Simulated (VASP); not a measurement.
Set up this calculation in VASP 6.6.1, as the native input.

- Task: single point
- Functional: PBE
- Dispersion: D3(BJ)
- Potentials or basis: VASP PAW PBE potentials, release 64 (Sb)
- Cutoff: 520 eV
- k mesh: 18 × 18 × 10
- Occupations: gaussian, width 0.15 eV
- Spin: no spin polarisation
- Dipole correction: no
- Further INCAR settings: ALGO = Normal; EDIFF = 1e-06; NBANDS = 12

The structure of Sb lies in POSCAR:

```
Sb
1.0
    3.4195351822      0.0000000000      0.0000000000
   -1.7097675911      2.9614043369      0.0000000000
    0.0000000000      0.0000000000      5.1701000000
Sb
2
Direct
    0.3333333333      0.6666666667      0.2500000000
    0.6666666667      0.3333333333      0.7500000000
```

This isn't the form of Sb at room conditions, which is rhombohedral.

This cell differs from its parent crystal: strain +0.015 along x and y, -0.030 along z.

The input as run:

INCAR

```
SYSTEM = Sb
ALGO = Normal ; EDIFF = 1E-6
ENCUT = 520 ; GGA = PE
ISIF = 2 ; ISMEAR = 0
IVDW = 12 ; LASPH = .True.
LCHARG = .False. ; LREAL = .False.
LWAVE = .False. ; NBANDS = 12
NELM = 80 ; PREC = Accurate
SIGMA = 0.15
```

KPOINTS

```
k-points
0
Gamma
  18 18 10
  0 0 0
```

Potentials or basis: VASP PAW PBE potentials, release 64 (Sb).

Run with:

```bash
$ cat potpaw_PBE.64/Sb/POTCAR > POTCAR
$ mpirun -np 1 vasp_std > vasp.out
```

It gave:

- Pressure: -0.3 GPa
- Band gap on the k mesh: zero (bands 5 and 6 overlap by 7.12 eV)
- Dispersion energy per atom: -0.540 eV

Caveat: the cell differs from its parent crystal (strain +0.015 along x and y, -0.030 along z); spin-orbit coupling is left out, which moves the levels of the heavy elements.

Wall time 110 s on 1 thread of AMD EPYC 7R13 Processor (Zen 3) (shared host), peak memory 0.24 GiB.
